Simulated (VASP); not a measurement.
WSe2, 3 atoms in the cell. The cell holds a slab with vacuum, 3 atoms: a = 3.318 Å, b = 3.318 Å, c = 16.658 Å, α = 90.00°, β = 90.00°, γ = 120.00°. 

- Program: VASP 6.6.1
- Task: single point
- Functional: PBEsol
- Potentials or basis: VASP PAW PBE potentials, release 64 (W_sv, Se)
- Cutoff: 500 eV
- k mesh: 6 × 6 × 1
- Occupations: gaussian, width 0.1 eV
- Spin: no spin polarisation
- Dipole correction: no
- Further INCAR settings: ALGO = Normal; EDIFF = 1e-06; NBANDS = 20

Potentials or basis: VASP PAW PBE potentials, release 64 (W_sv, Se).

Command:

```sh
$ cat potpaw_PBE.64/W_sv/POTCAR potpaw_PBE.64/Se/POTCAR > POTCAR
$ mpirun -np 1 vasp_std > vasp.out
```

Hardware: 1 thread of Intel Xeon 8481C, on a shared host.

Problem. Estimate the wall time of this run.

Solution. It took 20 s on 1 thread of Intel Xeon 8481C (shared host), peak memory 0.25 GiB. Counts: scf iterations 20, k points 7.
